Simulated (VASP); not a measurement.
# GaN in VASP: single point with r2SCAN

Aim: the single point of GaN with r2SCAN.

Program: VASP 6.6.1. These are calculated values, not measurements. Logs are shortened: lines on timing, memory, paths and dates and some standing lists are left out, and cuts for length are marked.

## (1) The cell of the first run

The typed cell holds 12 atoms: a = 3.187 Å, b = 3.187 Å, c = 16.041 Å, α = 78.54°, β = 78.54°, γ = 60.00°.

## (2) Single point, r2SCAN

The input, POSCAR:

```
GaN
1.0
    2.2535006075     -2.2535006075      0.0000000000
    2.2535006075      0.0000000000     -2.2535006075
   12.0188201400      7.5115935750      7.5115935750
Ga N
6 6
Direct
    0.6250201400      0.6250201400      0.0624666667
   -0.5972298600     -0.5972298600      0.8958000000
    0.1805701400      0.1805701400      0.2291333333
    0.2916701400      0.2916701400      0.5624666667
   -0.2638798600     -0.2638798600      0.3958000000
   -0.1527798600     -0.1527798600      0.7291333333
    0.3750076400      0.3750076400      0.4374666667
    0.8194576400      0.8194576400      0.2708000000
   -0.0694423600     -0.0694423600      0.6041333333
    0.0416576400      0.0416576400      0.9374666667
   -0.5138923600     -0.5138923600      0.7708000000
    0.2639076400      0.2639076400      0.1041333333
```

The input, INCAR.step1:

```
ALGO = Normal
EDIFF = 1E-4
ENCUT = 520
GGA = PE
ISMEAR = 0
LASPH = True
LCHARG = False
LREAL = False
LWAVE = True
NBANDS = 66
NELM = 60
PREC = Accurate
SIGMA = 0.05
```

The input, INCAR.step2:

```
ALGO = Normal
EDIFF = 1E-6
ENCUT = 520
ISIF = 2
ISMEAR = 0
ISTART = 1
LASPH = True
LCHARG = False
LMIXTAU = True
LREAL = False
LWAVE = False
METAGGA = R2SCAN
NBANDS = 66
NELM = 60
PREC = Accurate
SIGMA = 0.05
```

The input, KPOINTS:

```
k-points
0
Gamma
  10 10 2
```

Potentials or basis: VASP PAW PBE potentials, release 64 (Ga_d, N).

Run with:

```bash
$ cat potpaw_PBE.64/Ga_d/POTCAR potpaw_PBE.64/N/POTCAR > POTCAR
$ cp INCAR.step1 INCAR
$ mpirun -np 1 vasp_std > vasp.out
$ cp INCAR.step2 INCAR
$ mpirun -np 1 vasp_std > vasp.out
```

OUTCAR:

```text
EDIFF = 1E-6
   ENCUT = 520
   ISIF = 2
   ISMEAR = 0
   ISTART = 1
   LASPH = True
   LREAL = False
   METAGGA = R2SCAN
   NELM = 60
   PREC = Accurate

 ion  position               nearest neighbor table
   1  0.625  0.625  0.062-  12 1.95  12 1.95  12 1.95
   2  0.403  0.403  0.896-  11 1.95  10 1.95  10 1.95  10 1.95
   3  0.181  0.181  0.229-  12 1.95   8 1.95   8 1.95   8 1.95
   4  0.292  0.292  0.562-   9 1.95   9 1.95   9 1.95   7 1.95
   5  0.736  0.736  0.396-   8 1.95   7 1.95   7 1.95   7 1.95
   6  0.847  0.847  0.729-   9 1.95  11 1.95  11 1.95  11 1.95
   7  0.375  0.375  0.437-   4 1.95   5 1.95   5 1.95   5 1.95
   8  0.819  0.819  0.271-   5 1.95   3 1.95   3 1.95   3 1.95
   9  0.931  0.931  0.604-   4 1.95   4 1.95   4 1.95   6 1.95
  10  0.042  0.042  0.937-   2 1.95   2 1.95   2 1.95
  11  0.486  0.486  0.771-   2 1.95   6 1.95   6 1.95   6 1.95
  12  0.264  0.264  0.104-   1 1.95   1 1.95   1 1.95   3 1.95

  LATTYP: Found a trigonal (rhomboedric) cell.
 ALAT       =    15.7207686835
 COS(alpha) =     0.9794520407

  Lattice vectors:

 A1 = (   9.7653195325,   9.7650941825,   7.5115935750)
 A2 = (   7.5118189250,   9.7650941825,   9.7650941825)
 A3 = (   9.7653195325,   7.5115935750,   9.7650941825)

Analysis of symmetry for initial positions (statically):
=====================================================================
 Subroutine PRICEL returns:
 Original cell was already a primitive cell.

 Routine SETGRP: Setting up the symmetry group for a
 trigonal (rhombohedral) supercell.

 Subroutine GETGRP returns: Found  2 space group operations
 (whereof  2 operations were pure point group operations)
 out of a pool of 12 trial point group operations.

The static configuration has the point symmetry C_1h.

Analysis of symmetry for dynamics (positions and initial velocities):
=====================================================================
 Subroutine PRICEL returns:
 Original cell was already a primitive cell.

 Routine SETGRP: Setting up the symmetry group for a
 trigonal (rhombohedral) supercell.

 Subroutine GETGRP returns: Found  2 space group operations
 (whereof  2 operations were pure point group operations)
 out of a pool of 12 trial point group operations.

The dynamic configuration has the point symmetry C_1h.

 Subroutine INISYM returns: Found  2 space group operations
 (whereof  2 operations are pure point group operations),
 and found     1 'primitive' translations

----------------------------------------------------------------------------------------

                                     Primitive cell

  volume of cell :     137.3265

  direct lattice vectors                    reciprocal lattice vectors
     2.253500607 -2.253500607  0.000000000     0.123263779 -0.320490262  0.123263779
     2.253500607  0.000000000 -2.253500607     0.123263779  0.123263779 -0.320490262
    12.018820140  7.511593575  7.511593575     0.036979503  0.036979503  0.036979503

  length of vectors
     3.186931122  3.186931122 16.040577098     0.364831367  0.364831367  0.064050379

  position of ions in fractional coordinates (direct lattice)
     0.625020140  0.625020140  0.062466667
     0.402770140  0.402770140  0.895800000
     0.180570140  0.180570140  0.229133333
     0.291670140  0.291670140  0.562466667
     0.736120140  0.736120140  0.395800000
     0.847220140  0.847220140  0.729133333
     0.375007640  0.375007640  0.437466667
     0.819457640  0.819457640  0.270800000
     0.930557640  0.930557640  0.604133333
     0.041657640  0.041657640  0.937466667
     0.486107640  0.486107640  0.770800000
     0.263907640  0.263907640  0.104133333

  ion indices of the primitive-cell ions
   primitive index   ion index
                 1           1
                 2           2
                 3           3
                 4           4
                 5           5
[... 34 lines left out ...]
|           W WW W  AAAAAA  RRRRR   N  N N  II  N  N N  G  GGG   !            |
|           WW  WW  A    A  R   R   N   NN  II  N   NN  G    G                |
|           W    W  A    A  R    R  N    N  II  N    N   GGGG   !!!           |
|                                                                             |
|     Your reciprocal lattice and k-lattice belong to different lattice       |
|     classes:                                                                |
|                                                                             |
|        The reciprocal lattice is rhombohedral (trigonal),                   |
|        whereas your k-lattice is base-centered monoclinic.                  |
|                                                                             |
|     Results are often still useful ...                                      |
|                                                                             |
 -----------------------------------------------------------------------------

 WARNING: IBZKPT: internal override: KBLOWUP is changed to .FALSE.
      ... skipping the blow-up phase ...

 Subroutine IBZKPT returns following result:
 ===========================================

 Found     62 irreducible k-points:

 Following reciprocal coordinates:
            Coordinates               Weight
  0.000000  0.000000  0.000000      1.000000
  0.100000  0.000000  0.000000      4.000000
  0.200000  0.000000  0.000000      4.000000
  0.300000  0.000000  0.000000      4.000000
  0.400000  0.000000  0.000000      4.000000
  0.500000  0.000000  0.000000      2.000000
[... 16 lines left out ...]
  0.300000  0.300000  0.000000      2.000000
  0.400000  0.300000 -0.000000      4.000000
 [... further k-points ...]
   k-points           NKPTS =     62   k-points in BZ     NKDIM =     62   number of bands    NBANDS=     66
   number of dos      NEDOS =    301   number of ions     NIONS =     12
   total plane-waves  NPLWV =  69120
   dimension x,y,z NGX =    24 NGY =   24 NGZ =  120
   dimension x,y,z NGXF=    48 NGYF=   48 NGZF=  240
   ions per type =               6   6
   NGX,Y,Z   is equivalent  to a cutoff of  12.52, 12.52, 12.44 a.u.
   NGXF,Y,Z  is equivalent  to a cutoff of  25.04, 25.04, 24.87 a.u.
 SYSTEM =  unknown system
   PREC   = accura    normal or accurate (medium, high low for compatibility)
   ISTART =      1    job   : 0-new  1-cont  2-samecut
   ICHARG =      0    charge: 1-file 2-atom 10-const
   ISPIN  =      1    spin polarized calculation?
   LNONCOLLINEAR =      F non collinear calculations
   LSORBIT =      F    spin-orbit coupling
   LASPH  =      T    aspherical Exc in radial PAW
   ENCUT  =  520.0 eV  38.22 Ry    6.18 a.u.   5.93  5.93 29.82*2*pi/ulx,y,z
   NELM   =     60;   NELMIN=  2; NELMDL=  0     # of ELM steps
   EDIFF  = 0.1E-05   stopping-criterion for ELM
   LREAL  =      F    real-space projection
   EDIFFG = 0.1E-04   stopping-criterion for IOM
   NSW    =      0    number of steps for IOM
   IBRION =     -1    ionic relax: 0-MD 1-quasi-New 2-CG
   NFREE  =      0    steps in history (QN), initial steepest desc. (CG)
   ISIF   =      2    stress and relaxation
   ISYM   =      2    0-nonsym 1-usesym 2-fastsym
   POTIM  = 0.5000    time-step for ionic-motion
   TEBEG  =    0.0;   TEEND  =   0.0 temperature during run
   PSTRESS=    0.0 pullay stress
   NELECT =     108.0000    total number of electrons
   NUPDOWN=      -1.0000    fix difference up-down
   EMIN   =  10.00;   EMAX   =-10.00  energy-range for DOS
   EFERMI =   0.00;   METHOD = LEGACY
   ISMEAR =     0;   SIGMA  =   0.05  broadening in eV -4-tet -1-fermi 0-gaus
   EFERMI_NEDOS =   21; number of points for ismear=-14 and -15
   IALGO  =     38    algorithm
   IMIX   =      4    mixing-type and parameters
     AMIX     =   0.40;   BMIX     =  1.00
     AMIX_MAG =   1.60;   BMIX_MAG =  1.00
  volume/ion in A,a.u.               =      11.44        77.23
  Fermi-wavevector in a.u.,A,eV,Ry     =   1.511117  2.855596 31.068543  2.283473
  Thomas-Fermi vector in A             =   2.621216
   LORBIT       =      0    0 simple, 1 ext, 2 COOP (PROOUT), +10 PAW based schemes
   METAGGA = R2SCAN    functional components
   LHFCALC =     F    Hartree Fock is set to
   AEXX    =    0.0000 exact exchange contribution
   IVDW    =     0    specifies the selected vdW correction
   LEPSILON=     F    determine dielectric tensor
   LRPA    =     F    only Hartree local field effects (RPA)
 non-spin polarized calculation
 Gauss-broadening in eV      SIGMA  =   0.05
  energy-cutoff  :      520.00
  volume of cell :      137.33
 maximum number of plane-waves:      3734
   NGX = 11   NGY = 11   NGZ = 59

 number of electron     107.9999965 magnetization

 Free energy of the ion-electron system (eV)
  ---------------------------------------------------
  ext. energy  EPLUGINS =         0.00000000
  ---------------------------------------------------
  free energy    TOTEN  =      -130.13123392 eV

  energy without entropy =     -130.13123392  energy(sigma->0) =     -130.13123392

 E-fermi :   5.5450     XC(G=0): -12.6645

 val. band max:        5.2457038261   @ k =   0.0000   0.0000   0.5000
 cond. band min:       6.9674465570   @ k =   0.0000   0.0000   0.0000
 fundamental gap:      1.7217427310
 Fermi energy:         5.5450232596

 k-point     1 :       0.0000    0.0000    0.0000
  band No.  band energies     occupation
      1     -11.8809      2.00000
      2     -11.5189      2.00000
      3     -11.2944      2.00000
      4     -10.9851      2.00000
      5     -10.7198      2.00000
      6     -10.2865      2.00000
[... 1645 lines left out ...]
     65      13.9653      0.00000
     66      14.3609      0.00000

 [... further k-points ...]
[... 5 lines left out ...]
  --------------------------------------------------------------------------------------
  -------------------------------------------------------------------------------------
  Total       -1.5069728     -1.5116877     -1.5116877      0.8213845      0.8196985      0.8213839
  in kB      -17.5817341    -17.6367422    -17.6367422      9.5830289      9.5633580      9.5830219
  external PRESSURE =     -17.6184062 kB  Pullay stress =       0.0000000 kB

 VOLUME and BASIS-vectors are now :
 -----------------------------------------------------------------------------
  energy-cutoff  :      520.00
  volume of cell :      137.33
      direct lattice vectors                 reciprocal lattice vectors
     2.253500607 -2.253500607  0.000000000     0.123263779 -0.320490262  0.123263779
     2.253500607  0.000000000 -2.253500607     0.123263779  0.123263779 -0.320490262
    12.018820140  7.511593575  7.511593575     0.036979503  0.036979503  0.036979503

 POSITION                                       TOTAL-FORCE (eV/Angst)
 -----------------------------------------------------------------------------------
      3.56774     -0.93926     -0.93926        -0.244669     -0.263964     -0.263964
     12.58174      5.82124      5.82124        -0.124222     -0.123993     -0.123993
      3.56774      1.31424      1.31424         0.107957      0.126059      0.126059
      8.07474      3.56774      3.56774         0.119631      0.098885      0.098885
      8.07474      1.31424      1.31424         0.113663      0.114696      0.114696
     12.58174      3.56774      3.56774         0.100254      0.118347      0.118347
      6.94799      2.44099      2.44099        -0.109944     -0.110738     -0.110738
      6.94799      0.18749      0.18749        -0.099032     -0.096985     -0.096985
     11.45499      2.44099      2.44099        -0.112883     -0.112854     -0.112854
     11.45499      6.94799      6.94799         0.479522      0.478703      0.478703
     11.45499      4.69449      4.69449        -0.155267     -0.153213     -0.153213
      2.44099      0.18749      0.18749        -0.075010     -0.074943     -0.074943
 -----------------------------------------------------------------------------------
    total drift:                               -0.071329     -0.077782     -0.077782

  FREE ENERGIE OF THE ION-ELECTRON SYSTEM (eV)
  ---------------------------------------------------
  free  energy   TOTEN  =      -130.1312339245 eV

  energy  without entropy=     -130.1312339245  energy(sigma->0) =     -130.13123392
```

Run time: 15 min. Hardware: 1 thread of Intel Xeon 6975P-C (Granite Rapids), shared host; peak memory 0.52 GiB.

What came out:

```yaml
Free_energy: -130.1312 eV
Pressure: -1.8 GPa
Largest_force: 0.830 eV/Å
Band_gap_on_the_k_mesh: 1.72 eV
```

Forces on the atoms (eV/Å):
```
Ga  -0.245 -0.264 -0.264
Ga  -0.124 -0.124 -0.124
Ga   0.108  0.126  0.126
Ga   0.120  0.099  0.099
Ga   0.114  0.115  0.115
Ga   0.100  0.118  0.118
N   -0.110 -0.111 -0.111
N   -0.099 -0.097 -0.097
N   -0.113 -0.113 -0.113
N    0.480  0.479  0.479
N   -0.155 -0.153 -0.153
N   -0.075 -0.075 -0.075
```

Caveat: the PAW data sets were made with another functional, which shifts forces and pressure a little.
